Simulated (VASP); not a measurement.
# CaBr (C2) in VASP: single point with PBE

Aim: the single point of CaBr with PBE.

Everything below comes from runs of VASP 6.6.1. Logs are shortened: lines on timing, memory, paths and dates and some standing lists are left out, and cuts for length are marked.

### Step 1. The cell of the first run

Symmetry: C2, No. 5, monoclinic system. The conventional cell has a = 4.037 Å, b = 6.596 Å, c = 4.400 Å, α = 90.00°, β = 95.18°, γ = 90.00°. Ca (site symmetry 2) has 6 Br at 2.99 to 3.25 Å and 4 Ca at 3.87 Å within 3.9 Å. Br (site symmetry 2) has 6 Ca at 2.99 to 3.25 Å and 4 Br at 3.87 Å within 3.9 Å.

### Step 2. Single point, PBE (strained and its atoms moved)

The input, INCAR:

```
SYSTEM = CaBr
ALGO = Normal
EDIFF = 1E-6
ENCUT = 520
GGA = PE
ISIF = 2
ISMEAR = 0
LASPH = .TRUE.
LCHARG = .TRUE.
LELF = .TRUE.
LREAL = .FALSE.
LVHAR = .TRUE.
LWAVE = .FALSE.
NBANDS = 16
NELM = 100
PREC = Accurate
SIGMA = 0.1
```

The input, KPOINTS:

```
k-points
0
G
  12 12 8
  0 0 0
```

The input, POSCAR:

```
CaBr
1.0
    3.8641425796     -0.0972204955      0.0904440468
   -2.0162667087      3.4922775094     -0.1809116590
    0.1002344751     -0.1736413600      4.3952535147
Ca Br
1 1
Direct
    0.0294790386      0.0147395193      0.0000000000
    0.3038542914      0.6519271507      0.5000000000
```

Potentials or basis: VASP PAW PBE potentials, release 64 (Ca_sv, Br).

Run with:

```
cat potpaw_PBE.64/Ca_sv/POTCAR potpaw_PBE.64/Br/POTCAR > POTCAR
mpirun -np 1 vasp_std > vasp.out
```

OUTCAR:

```text
SYSTEM = CaBr
   EDIFF = 1E-6
   ENCUT = 520
   GGA = PE
   ISIF = 2
   ISMEAR = 0
   LASPH = .TRUE.
   LREAL = .FALSE.
   NELM = 100
   PREC = Accurate

 ion  position               nearest neighbor table
   1  0.029  0.015  0.000-
   2  0.304  0.652  0.500-

  LATTYP: Found a base centered monoclinic cell.
 ALAT       =     4.0365904761
 B/A-ratio  =     1.6339708928
 C/A-ratio  =     1.4111089766
 COS(beta)  =    -0.6389161790

  Lattice vectors:

 A1 = (  -1.8478758709,  -3.3950570139,   0.0904676122)
 A2 = (   3.8641425796,  -0.0972204955,   0.0904440468)
 A3 = (  -1.9160322336,   3.3186361494,   4.2143418557)

Analysis of symmetry for initial positions (statically):
=====================================================================
 Subroutine PRICEL returns:
 Original cell was already a primitive cell.

 Routine SETGRP: Setting up the symmetry group for a
 base centered monoclinic supercell.

 Subroutine GETGRP returns: Found  2 space group operations
 (whereof  2 operations were pure point group operations)
 out of a pool of  4 trial point group operations.

The static configuration has the point symmetry C_2 .

Analysis of symmetry for dynamics (positions and initial velocities):
=====================================================================
 Subroutine PRICEL returns:
 Original cell was already a primitive cell.

 Routine SETGRP: Setting up the symmetry group for a
 base centered monoclinic supercell.

 Subroutine GETGRP returns: Found  2 space group operations
 (whereof  2 operations were pure point group operations)
 out of a pool of  4 trial point group operations.

The dynamic configuration has the point symmetry C_2 .

 Subroutine INISYM returns: Found  2 space group operations
 (whereof  2 operations are pure point group operations),
 and found     1 'primitive' translations

----------------------------------------------------------------------------------------

                                     Primitive cell

  volume of cell :      58.3313

  direct lattice vectors                    reciprocal lattice vectors
     3.864142580 -0.097220496  0.090444047     0.262604169  0.151614593  0.000001040
    -2.016266709  3.492277509 -0.180911659     0.007056318  0.291007284  0.011335777
     0.100234475 -0.173641360  4.395253515    -0.005113337  0.008858186  0.227984729

  length of vectors
     3.866423389  4.036590476  4.399824057     0.303229178  0.291313458  0.228214045

  position of ions in fractional coordinates (direct lattice)
     0.029479039  0.014739519  1.000000000
     0.303854291  0.651927151  0.500000000

  ion indices of the primitive-cell ions
   primitive index   ion index
                 1           1
                 2           2

----------------------------------------------------------------------------------------

 KPOINTS: k-points

Automatic generation of k-mesh.
 Grid dimensions read from file:
 generate k-points for:   12   12    8

 Generating k-lattice:

  Cartesian coordinates                     Fractional coordinates (reciprocal lattice)
     0.021883681  0.012634549  0.000000087     0.083333333  0.000000000 -0.000000000
     0.000588026  0.024250607  0.000944648    -0.000000000  0.083333333  0.000000000
    -0.000639167  0.001107273  0.028498091    -0.000000000  0.000000000  0.125000000

  Length of vectors
     0.025269098  0.024276122  0.028526756

  Shift w.r.t. Gamma in fractional coordinates (k-lattice)
     0.000000000  0.000000000  0.000000000

 Subroutine IBZKPT returns following result:
 ===========================================

 Found    320 irreducible k-points:

 Following reciprocal coordinates:
            Coordinates               Weight
  0.000000  0.000000  0.000000      1.000000
  0.083333 -0.000000 -0.000000      2.000000
  0.166667 -0.000000  0.000000      2.000000
  0.250000  0.000000 -0.000000      2.000000
  0.333333  0.000000 -0.000000      2.000000
  0.416667 -0.000000  0.000000      2.000000
[... 16 lines left out ...]
  0.166667  0.250000  0.000000      4.000000
  0.250000  0.250000  0.000000      4.000000
 [... further k-points ...]
   k-points           NKPTS =    320   k-points in BZ     NKDIM =    320   number of bands    NBANDS=     16
   number of dos      NEDOS =    301   number of ions     NIONS =      2
   total plane-waves  NPLWV =  32400
   dimension x,y,z NGX =    30 NGY =   30 NGZ =   36
   dimension x,y,z NGXF=    60 NGYF=   60 NGZF=   72
   ions per type =               1   1
   NGX,Y,Z   is equivalent  to a cutoff of  12.90, 12.36, 13.60 a.u.
   NGXF,Y,Z  is equivalent  to a cutoff of  25.80, 24.71, 27.20 a.u.
 SYSTEM =  CaBr
   PREC   = accura    normal or accurate (medium, high low for compatibility)
   ISTART =      0    job   : 0-new  1-cont  2-samecut
   ICHARG =      2    charge: 1-file 2-atom 10-const
   ISPIN  =      1    spin polarized calculation?
   LNONCOLLINEAR =      F non collinear calculations
   LSORBIT =      F    spin-orbit coupling
   LASPH  =      T    aspherical Exc in radial PAW
   ENCUT  =  520.0 eV  38.22 Ry    6.18 a.u.   7.19  7.51  8.18*2*pi/ulx,y,z
   NELM   =    100;   NELMIN=  2; NELMDL= -5     # of ELM steps
   EDIFF  = 0.1E-05   stopping-criterion for ELM
   LREAL  =      F    real-space projection
   EDIFFG = 0.1E-04   stopping-criterion for IOM
   NSW    =      0    number of steps for IOM
   IBRION =     -1    ionic relax: 0-MD 1-quasi-New 2-CG
   NFREE  =      0    steps in history (QN), initial steepest desc. (CG)
   ISIF   =      2    stress and relaxation
   ISYM   =      2    0-nonsym 1-usesym 2-fastsym
   POTIM  = 0.5000    time-step for ionic-motion
   TEBEG  =    0.0;   TEEND  =   0.0 temperature during run
   PSTRESS=    0.0 pullay stress
   NELECT =      17.0000    total number of electrons
   NUPDOWN=      -1.0000    fix difference up-down
   EMIN   =  10.00;   EMAX   =-10.00  energy-range for DOS
   EFERMI =   0.00;   METHOD = LEGACY
   ISMEAR =     0;   SIGMA  =   0.10  broadening in eV -4-tet -1-fermi 0-gaus
   EFERMI_NEDOS =   21; number of points for ismear=-14 and -15
   IALGO  =     38    algorithm
   IMIX   =      4    mixing-type and parameters
     AMIX     =   0.40;   BMIX     =  1.00
     AMIX_MAG =   1.60;   BMIX_MAG =  1.00
  volume/ion in A,a.u.               =      29.17       196.82
  Fermi-wavevector in a.u.,A,eV,Ry     =   1.085402  2.051113 16.028995  1.178098
  Thomas-Fermi vector in A             =   2.221515
   LORBIT       =      0    0 simple, 1 ext, 2 COOP (PROOUT), +10 PAW based schemes
   GGA     = PE    functional components
   LHFCALC =     F    Hartree Fock is set to
   AEXX    =    0.0000 exact exchange contribution
   IVDW    =     0    specifies the selected vdW correction
   LEPSILON=     F    determine dielectric tensor
   LRPA    =     F    only Hartree local field effects (RPA)
 non-spin polarized calculation
 Gauss-broadening in eV      SIGMA  =   0.10
  energy-cutoff  :      520.00
  volume of cell :       58.33
 maximum number of plane-waves:      1588
 NGX is ok and might be reduce to    30
   NGX = 15   NGY = 15   NGZ = 17

 number of electron      17.0000003 magnetization

 Free energy of the ion-electron system (eV)
  ---------------------------------------------------
  ext. energy  EPLUGINS =         0.00000000
  ---------------------------------------------------
  free energy    TOTEN  =        -5.99561141 eV

  energy without entropy =       -5.97967649  energy(sigma->0) =       -5.98764395

 E-fermi :   4.6003     XC(G=0):  -8.7572

 val. band max:        4.6001496580   @ k =   0.4167   0.1667   0.5000
 cond. band min:       4.6029975389   @ k =   0.1667   0.1667   0.5000
 fundamental gap:      0.0028478809
 Fermi energy:         4.6003386912

 k-point     1 :       0.0000    0.0000    0.0000
  band No.  band energies     occupation
      1     -37.8394      2.00000
      2     -18.9087      2.00000
      3     -18.8039      2.00000
      4     -18.7712      2.00000
      5     -12.9840      2.00000
      6      -0.9819      2.00000
[... 8 lines left out ...]
     15      10.5661      0.00000
     16      11.1666      0.00000

 k-point     2 :       0.0833   -0.0000   -0.0000
  band No.  band energies     occupation
      1     -37.8386      2.00000
      2     -18.9074      2.00000
      3     -18.8062      2.00000
      4     -18.7805      2.00000
      5     -12.9592      2.00000
      6      -0.9717      2.00000
[... 8 lines left out ...]
     15      10.3623      0.00000
     16      11.2997      0.00000

 k-point     3 :       0.1667   -0.0000    0.0000
  band No.  band energies     occupation
      1     -37.8366      2.00000
      2     -18.9036      2.00000
      3     -18.8126      2.00000
      4     -18.8056      2.00000
      5     -12.8906      2.00000
      6      -0.9425      2.00000
[... 8 lines left out ...]
     15      10.1454      0.00000
     16      11.3859      0.00000

 k-point     4 :       0.2500    0.0000   -0.0000
  band No.  band energies     occupation
      1     -37.8338      2.00000
      2     -18.8985      2.00000
      3     -18.8395      2.00000
      4     -18.8213      2.00000
      5     -12.7950      2.00000
      6      -1.2219      2.00000
[... 8 lines left out ...]
     15      10.1819      0.00000
     16      11.1497      0.00000
[... 324 lines left out ...]
 k-point    22 :       0.0833    0.2500    0.0000
  band No.  band energies     occupation
      1     -37.8331      2.00000
      2     -18.8975      2.00000
      3     -18.8765      2.00000
      4     -18.8010      2.00000
      5     -12.7433      2.00000
      6      -1.6523      2.00000
[... 8 lines left out ...]
     15      10.0792      0.00000
     16      10.6296      0.00000

 k-point    23 :       0.1667    0.2500    0.0000
  band No.  band energies     occupation
      1     -37.8311      2.00000
      2     -18.8955      2.00000
      3     -18.8873      2.00000
      4     -18.8192      2.00000
      5     -12.6711      2.00000
      6      -1.8415      2.00000
[... 8 lines left out ...]
     15       9.9611      0.00000
     16      10.6065      0.00000

 k-point    24 :       0.2500    0.2500    0.0000
  band No.  band energies     occupation
      1     -37.8293      2.00000
      2     -18.8959      2.00000
      3     -18.8879      2.00000
      4     -18.8415      2.00000
      5     -12.6080      2.00000
      6      -1.9004      2.00000
[... 8 lines left out ...]
     15       9.8455      0.00000
     16      10.7543      0.00000

 [... further k-points ...]
[... 5 lines left out ...]
  --------------------------------------------------------------------------------------
  -------------------------------------------------------------------------------------
  Total        0.2672133      0.0724105      0.3755485      0.1687003      0.4963903     -0.2865937
  in kB        7.3395133      1.9888892     10.3151427      4.6336713     13.6342898     -7.8718343
  external PRESSURE =       6.5478484 kB  Pullay stress =       0.0000000 kB

 VOLUME and BASIS-vectors are now :
 -----------------------------------------------------------------------------
  energy-cutoff  :      520.00
  volume of cell :       58.33
      direct lattice vectors                 reciprocal lattice vectors
     3.864142580 -0.097220496  0.090444047     0.262604169  0.151614593  0.000001040
    -2.016266709  3.492277509 -0.180911659     0.007056318  0.291007284  0.011335777
     0.100234475 -0.173641360  4.395253515    -0.005113337  0.008858186  0.227984729

 POSITION                                       TOTAL-FORCE (eV/Angst)
 -----------------------------------------------------------------------------------
      0.08419      0.04861     -0.00000        -0.147067     -0.084909      0.000001
     -0.09021      2.16035      2.10717         0.147067      0.084909     -0.000001
 -----------------------------------------------------------------------------------
    total drift:                                0.000131      0.000053     -0.000004

  FREE ENERGIE OF THE ION-ELECTRON SYSTEM (eV)
  ---------------------------------------------------
  free  energy   TOTEN  =        -5.9956114065 eV

  energy  without entropy=       -5.9796764853  energy(sigma->0) =       -5.98764395
```

It took 99 s on 1 thread of Intel Xeon 6975P-C (Granite Rapids), shared host; peak memory 0.42 GiB.

Results:

| Item | Value |
| --- | --- |
| Free energy | -5.9956 eV |
| Pressure | 0.7 GPa |
| Largest force | 0.170 eV/Å |

Forces on the atoms (eV/Å):
```
Ca  -0.147 -0.085  0.000
Br   0.147  0.085  0.000
```

Stress tensor (GPa, compression positive):
```
 0.73  0.46 -0.79
 0.46  0.20  1.36
-0.79  1.36  1.03
```

Levels at points of the mesh, in eV from the Fermi level:
| k point | band 6 | band 7 | band 8 | band 9 | band 10 | band 11 |
| --- | --- | --- | --- | --- | --- | --- |
| (0.00, 0.00, 0.00) | -5.58 | -4.65 | -4.41 | -1.90 | 0.54 | 1.87 |
| (0.50, 0.00, 0.00) | -6.77 | -5.41 | -5.12 | -0.09 | 0.99 | 1.94 |
| (0.00, 0.50, 0.00) | -6.90 | -5.57 | -4.81 | -0.05 | 1.05 | 2.34 |
| (0.00, 0.00, 0.50) | -7.07 | -4.69 | -4.28 | 0.75 | 1.33 | 1.89 |
| (0.50, 0.00, 0.50) | -6.48 | -6.19 | -5.35 | -0.17 | 1.67 | 2.65 |
| (0.00, 0.50, 0.50) | -6.51 | -6.16 | -4.91 | -0.43 | 1.66 | 2.65 |

Caveat: the cell differs from its parent crystal (strained and its atoms moved); an odd number of electrons without spin polarisation forces a metal; a magnetic or distorted state may lie lower.
